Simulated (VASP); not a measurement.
Wanted: the native input for a VASP 6.6.1 run.

| Property | Result |
| --- | --- |
| Task | single point |
| Functional | PBEsol |
| Potentials or basis | VASP PAW PBE potentials, release 64 (Co, Si) |
| Cutoff | 520 eV |
| k mesh | 12 × 12 × 10 |
| Occupations | gaussian, width 0.15 eV |
| Spin | no spin polarisation |
| Dipole correction | no |
| Further INCAR settings | ALGO = Normal; EDIFF = 1e-06; NBANDS = 26; ISYM = 0 |

The structure of CoSi2 lies in POSCAR:

```
CoSi2
1.0
    0.0000000000     -2.6562539695     -2.6562539695
   -2.6562539695      0.0000000000     -2.6562539695
    2.6562539695      2.6562539695     -5.3125079389
Co Si
2 4
Direct
    0.0000000000      0.0000000000      0.0000000000
    0.5000000000      0.5000000000      0.5000000000
    0.1250000000      0.1250000000      0.6250000000
    0.6250000000      0.6250000000      0.1250000000
    0.3750000000      0.3750000000      0.8750000000
    0.8750000000      0.8750000000      0.3750000000
```

One way to write it, as run:

INCAR

```
SYSTEM = CoSi2
PREC     = Accurate       ! precision mode
ENCUT    = 520            ! plane-wave cutoff, eV
EDIFF    = 1E-6           ! SCF threshold, eV
ISMEAR   = 0              ! smearing method
SIGMA    = 0.15           ! smearing width, eV
LREAL    = .False.        ! projectors in reciprocal space
LASPH    = .True.         ! aspherical terms in the spheres
NELM     = 100            ! most SCF steps
ALGO     = Normal         ! electronic algorithm
ISIF     = 2              ! what is computed and relaxed
LWAVE    = .False.        ! write WAVECAR
LCHARG   = .False.        ! write CHGCAR
GGA      = PS             ! functional
NBANDS   = 26             ! bands
ISYM     = 0
```

KPOINTS

```
regular mesh
0
Gamma
  12 12 10
  0 0 0
```

Potentials or basis: VASP PAW PBE potentials, release 64 (Co, Si).

Command:

```console
$ cat potpaw_PBE.64/Co/POTCAR potpaw_PBE.64/Si/POTCAR > POTCAR
$ mpirun -np 1 vasp_std > vasp.out
```

Results of the run:

The pressure is 0.1 GPa and the band gap on the k mesh is zero (bands 17 and 18 overlap by 3.56 eV).

Caveat: the PAW data sets were made with another functional, which shifts forces and pressure a little; the run has no spin polarisation.

It took 15 min on 1 thread of Intel(R) Xeon(R) 6975P-C (Granite Rapids) (shared host), peak memory 1.1 GiB.
